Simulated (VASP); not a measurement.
# FeNi3 (Pm-3m) in VASP: single point with PBE

Aim: the single point of FeNi3 with PBE.

Everything below comes from runs of VASP 6.6.1. Logs are shortened: lines on timing, memory, paths and dates and some standing lists are left out, and cuts for length are marked.

## Step 1: The cell of the first run

It takes space group Pm-3m (No. 221, cubic). Conventional cell: a = 3.545 Å, b = 3.545 Å, c = 3.545 Å, α = 90.00°, β = 90.00°, γ = 90.00°. Within 3.3 Å of Fe (site symmetry m-3m) lie 12 Ni at 2.51 Å. Ni (site symmetry 4/mmm) has 4 Fe at 2.51 Å and 8 Ni at 2.51 Å within 3.3 Å.

## Step 2: Single point, PBE, collinear spin, ferrimagnetic start

INCAR reads:

```
SYSTEM = FeNi3
PREC = Accurate ; ENCUT = 600
EDIFF = 1E-6 ; ISMEAR = 1
SIGMA = 0.1 ; LREAL = .FALSE.
LASPH = .TRUE. ; NELM = 200
ALGO = Normal ; ISIF = 2
LWAVE = .FALSE. ; LCHARG = .FALSE.
ISPIN = 2 ; MAGMOM = 3.5 -1.5 1.5 -1.5
LORBIT = 11 ; LMAXMIX = 4
GGA = PE ; NBANDS = 31
GGA_COMPAT = .FALSE.
```

KPOINTS reads:

```
Automatic mesh
0
G
  7 7 7
  0 0 0
```

POSCAR reads:

```
FeNi3
1.0
    3.5450000000      0.0000000000      0.0000000000
    0.0000000000      3.5450000000      0.0000000000
    0.0000000000      0.0000000000      3.5450000000
Fe Ni
1 3
Direct
    0.0000000000      0.0000000000      0.0000000000
    0.0000000000      0.5000000000      0.5000000000
    0.5000000000      0.0000000000      0.5000000000
    0.5000000000      0.5000000000      0.0000000000
```

Potentials or basis: VASP PAW PBE potentials, release 64 (Fe, Ni).

Run with:

```sh
$ cat potpaw_PBE.64/Fe/POTCAR potpaw_PBE.64/Ni/POTCAR > POTCAR
$ mpirun -np 1 vasp_std > vasp.out
```

OUTCAR:

```text
SYSTEM = FeNi3
   PREC = Accurate
   ENCUT = 600
   EDIFF = 1E-6
   ISMEAR = 1
   LREAL = .FALSE.
   LASPH = .TRUE.
   NELM = 200
   ISIF = 2
   ISPIN = 2
   LORBIT = 11
   GGA = PE

 ion  position               nearest neighbor table
   1  0.000  0.000  0.000-   2 2.51   3 2.51   4 2.51   2 2.51   3 2.51   2 2.51   4 2.51   2 2.51
                             3 2.51   4 2.51   3 2.51   4 2.51
   2  0.000  0.500  0.500-   1 2.51   3 2.51   4 2.51   1 2.51   4 2.51   1 2.51   3 2.51   1 2.51
                             3 2.51   4 2.51   4 2.51   3 2.51
   3  0.500  0.000  0.500-   1 2.51   2 2.51   4 2.51   1 2.51   4 2.51   2 2.51   4 2.51   4 2.51
                             1 2.51   2 2.51   1 2.51   2 2.51
   4  0.500  0.500  0.000-   1 2.51   2 2.51   3 2.51   2 2.51   3 2.51   1 2.51   3 2.51   3 2.51
                             1 2.51   2 2.51   2 2.51   1 2.51

  LATTYP: Found a simple cubic cell.
 ALAT       =     3.5450000000

  Lattice vectors:

 A1 = (   3.5450000000,   0.0000000000,   0.0000000000)
 A2 = (   0.0000000000,   3.5450000000,   0.0000000000)
 A3 = (   0.0000000000,   0.0000000000,   3.5450000000)

Analysis of symmetry for initial positions (statically):
=====================================================================
 Subroutine PRICEL returns:
 Original cell was already a primitive cell.

 Routine SETGRP: Setting up the symmetry group for a
 simple cubic supercell.

 Subroutine GETGRP returns: Found 48 space group operations
 (whereof 48 operations were pure point group operations)
 out of a pool of 48 trial point group operations.

The static configuration has the point symmetry O_h .

Analysis of symmetry for dynamics (positions and initial velocities):
=====================================================================
 Subroutine PRICEL returns:
 Original cell was already a primitive cell.

 Routine SETGRP: Setting up the symmetry group for a
 simple cubic supercell.

 Subroutine GETGRP returns: Found 48 space group operations
 (whereof 48 operations were pure point group operations)
 out of a pool of 48 trial point group operations.

The dynamic configuration has the point symmetry O_h .

Analysis of structural, dynamic, and magnetic symmetry:
=====================================================================
 Subroutine PRICEL returns:
 Original cell was already a primitive cell.

 Routine SETGRP: Setting up the symmetry group for a
 simple cubic supercell.

 Subroutine GETGRP returns: Found 16 space group operations
 (whereof 16 operations were pure point group operations)
 out of a pool of 48 trial point group operations.

The overall configuration has the point symmetry D_4h.

 Subroutine INISYM returns: Found 16 space group operations
 (whereof 16 operations are pure point group operations),
 and found     1 'primitive' translations

----------------------------------------------------------------------------------------

                                     Primitive cell

  volume of cell :      44.5501

  direct lattice vectors                    reciprocal lattice vectors
     3.545000000  0.000000000  0.000000000     0.282087447  0.000000000  0.000000000
     0.000000000  3.545000000  0.000000000     0.000000000  0.282087447  0.000000000
     0.000000000  0.000000000  3.545000000     0.000000000  0.000000000  0.282087447

  length of vectors
     3.545000000  3.545000000  3.545000000     0.282087447  0.282087447  0.282087447

  position of ions in fractional coordinates (direct lattice)
     0.000000000  0.000000000  0.000000000
     0.000000000  0.500000000  0.500000000
     0.500000000  0.000000000  0.500000000
     0.500000000  0.500000000  0.000000000

  ion indices of the primitive-cell ions
   primitive index   ion index
                 1           1
                 2           2
                 3           3
                 4           4

----------------------------------------------------------------------------------------

 KPOINTS: Automatic mesh

Automatic generation of k-mesh.
 Grid dimensions read from file:
 generate k-points for:    7    7    7

 Generating k-lattice:

  Cartesian coordinates                     Fractional coordinates (reciprocal lattice)
     0.040298207  0.000000000  0.000000000     0.142857143  0.000000000  0.000000000
     0.000000000  0.040298207  0.000000000     0.000000000  0.142857143  0.000000000
     0.000000000  0.000000000  0.040298207     0.000000000  0.000000000  0.142857143

  Length of vectors
     0.040298207  0.040298207  0.040298207

  Shift w.r.t. Gamma in fractional coordinates (k-lattice)
     0.000000000  0.000000000  0.000000000

 Subroutine IBZKPT returns following result:
 ===========================================

 Found     40 irreducible k-points:

 Following reciprocal coordinates:
            Coordinates               Weight
  0.000000  0.000000  0.000000      1.000000
  0.142857  0.000000  0.000000      4.000000
  0.000000  0.142857  0.000000      2.000000
  0.285714  0.000000  0.000000      4.000000
  0.000000  0.285714  0.000000      2.000000
  0.428571  0.000000  0.000000      4.000000
[... 16 lines left out ...]
  0.142857  0.142857  0.142857      8.000000
  0.285714  0.142857  0.142857     16.000000
 [... further k-points ...]
   k-points           NKPTS =     40   k-points in BZ     NKDIM =     40   number of bands    NBANDS=     31
   number of dos      NEDOS =    301   number of ions     NIONS =      4
   total plane-waves  NPLWV =  21952
   dimension x,y,z NGX =    28 NGY =   28 NGZ =   28
   dimension x,y,z NGXF=    56 NGYF=   56 NGZF=   56
   ions per type =               1   3
   NGX,Y,Z   is equivalent  to a cutoff of  13.13, 13.13, 13.13 a.u.
   NGXF,Y,Z  is equivalent  to a cutoff of  26.26, 26.26, 26.26 a.u.
 SYSTEM =  FeNi3
   PREC   = accura    normal or accurate (medium, high low for compatibility)
   ISTART =      0    job   : 0-new  1-cont  2-samecut
   ICHARG =      2    charge: 1-file 2-atom 10-const
   ISPIN  =      2    spin polarized calculation?
   LNONCOLLINEAR =      F non collinear calculations
   LSORBIT =      F    spin-orbit coupling
   LASPH  =      T    aspherical Exc in radial PAW
   ENCUT  =  600.0 eV  44.10 Ry    6.64 a.u.   7.08  7.08  7.08*2*pi/ulx,y,z
   NELM   =    200;   NELMIN=  2; NELMDL= -5     # of ELM steps
   EDIFF  = 0.1E-05   stopping-criterion for ELM
   LREAL  =      F    real-space projection
   EDIFFG = 0.1E-04   stopping-criterion for IOM
   NSW    =      0    number of steps for IOM
   IBRION =     -1    ionic relax: 0-MD 1-quasi-New 2-CG
   NFREE  =      0    steps in history (QN), initial steepest desc. (CG)
   ISIF   =      2    stress and relaxation
   ISYM   =      2    0-nonsym 1-usesym 2-fastsym
   POTIM  = 0.5000    time-step for ionic-motion
   TEBEG  =    0.0;   TEEND  =   0.0 temperature during run
   PSTRESS=    0.0 pullay stress
   NELECT =      38.0000    total number of electrons
   NUPDOWN=      -1.0000    fix difference up-down
   EMIN   =  10.00;   EMAX   =-10.00  energy-range for DOS
   EFERMI =   0.00;   METHOD = LEGACY
   ISMEAR =     1;   SIGMA  =   0.10  broadening in eV -4-tet -1-fermi 0-gaus
   EFERMI_NEDOS =   21; number of points for ismear=-14 and -15
   IALGO  =     38    algorithm
   IMIX   =      4    mixing-type and parameters
     AMIX     =   0.40;   BMIX     =  1.00
     AMIX_MAG =   1.60;   BMIX_MAG =  1.00
  volume/ion in A,a.u.               =      11.14        75.16
  Fermi-wavevector in a.u.,A,eV,Ry     =   1.552577  2.933945 32.796776  2.410495
  Thomas-Fermi vector in A             =   2.656932
   LORBIT       =     11    0 simple, 1 ext, 2 COOP (PROOUT), +10 PAW based schemes
   GGA     = PE    functional components
   LHFCALC =     F    Hartree Fock is set to
   AEXX    =    0.0000 exact exchange contribution
   IVDW    =     0    specifies the selected vdW correction
   LEPSILON=     F    determine dielectric tensor
   LRPA    =     F    only Hartree local field effects (RPA)
 spin polarized calculation
 Methfessel and Paxton  Order N= 1 SIGMA  =   0.10
  energy-cutoff  :      600.00
  volume of cell :       44.55
 maximum number of plane-waves:      1503
   NGX = 15   NGY = 15   NGZ = 15

 number of electron      37.9999985 magnetization       4.9355996

 Free energy of the ion-electron system (eV)
  ---------------------------------------------------
  ext. energy  EPLUGINS =         0.00000000
  ---------------------------------------------------
  free energy    TOTEN  =       -24.99299646 eV

  energy without entropy =      -24.99108898  energy(sigma->0) =      -24.99236063

 E-fermi :   8.5645     XC(G=0): -13.1431

 val. band max:        8.5631680362   @ k =   0.4286   0.1429   0.1429
 cond. band min:       8.5712289084   @ k =   0.2857   0.1429   0.2857
 fundamental gap:      0.0080608722
 Fermi energy:         8.5645163432

 spin component 1

 k-point     1 :       0.0000    0.0000    0.0000
  band No.  band energies     occupation
      1      -0.4974      1.00000
      2       3.2734      1.00000
      3       3.2734      1.00000
      4       3.9359      1.00000
      5       4.0029      1.00000
      6       4.0029      1.00000
[... 805 lines left out ...]
     30      22.9976      0.00000
     31      23.4456      0.00000

 [... further k-points ...]

 spin component 2

 k-point     1 :       0.0000    0.0000    0.0000
  band No.  band energies     occupation
      1      -0.4522      1.00000
      2       4.3362      1.00000
      3       4.3377      1.00000
      4       4.3377      1.00000
      5       5.0376      1.00000
      6       5.0376      1.00000
[... 805 lines left out ...]
     30      23.3348      0.00000
     31      23.5660      0.00000

 [... further k-points ...]

------------------------ aborting loop because EDIFF is reached ----------------------------------------

  FORCE on cell =-STRESS in cart. coord.  units (eV):
  Direction    XX          YY          ZZ          XY          YZ          ZX
  --------------------------------------------------------------------------------------
  -------------------------------------------------------------------------------------
  Total        0.0308643      0.0308452      0.0308643      0.0000000     -0.0000000      0.0000000
  in kB        1.1099895      1.1093029      1.1099895      0.0000000     -0.0000000      0.0000000
  external PRESSURE =       1.1097606 kB  Pullay stress =       0.0000000 kB

 VOLUME and BASIS-vectors are now :
 -----------------------------------------------------------------------------
  energy-cutoff  :      600.00
  volume of cell :       44.55
      direct lattice vectors                 reciprocal lattice vectors
     3.545000000  0.000000000  0.000000000     0.282087447  0.000000000  0.000000000
     0.000000000  3.545000000  0.000000000     0.000000000  0.282087447  0.000000000
     0.000000000  0.000000000  3.545000000     0.000000000  0.000000000  0.282087447

 POSITION                                       TOTAL-FORCE (eV/Angst)
 -----------------------------------------------------------------------------------
      0.00000      0.00000      0.00000         0.000000      0.000000      0.000000
      0.00000      1.77250      1.77250         0.000000      0.000000      0.000000
      1.77250      0.00000      1.77250         0.000000      0.000000      0.000000
      1.77250      1.77250      0.00000         0.000000      0.000000      0.000000
 -----------------------------------------------------------------------------------
    total drift:                                0.000000      0.000000      0.000000

  FREE ENERGIE OF THE ION-ELECTRON SYSTEM (eV)
  ---------------------------------------------------
  free  energy   TOTEN  =       -24.9929964577 eV

  energy  without entropy=      -24.9910889833  energy(sigma->0) =      -24.99236063

 total charge

# of ion       s       p       d       tot
------------------------------------------
    1        0.475   0.501   6.111   7.087
    2        0.505   0.509   8.321   9.335
    3        0.505   0.509   8.321   9.335
    4        0.505   0.509   8.321   9.335
--------------------------------------------------
tot          1.991   2.029  31.073  35.093

 magnetization (x)

# of ion       s       p       d       tot
------------------------------------------
    1        0.014   0.000   2.916   2.930
    2       -0.014  -0.043   0.735   0.678
    3       -0.014  -0.043   0.735   0.678
    4       -0.014  -0.043   0.735   0.678
--------------------------------------------------
tot         -0.028  -0.130   5.122   4.964
```

It took 2.6 min on 1 thread of AMD EPYC 7R43 (Zen 3), shared host; peak memory 0.2 GiB.

Results:

* Free energy: -24.9930 eV
* Pressure: 0.1 GPa
* Net moment: 4.94 μB per cell
* Site moments: Fe +2.93; Ni +0.68 μB
* Valence electrons inside the program's atomic spheres: Fe 7.09; Ni 9.34
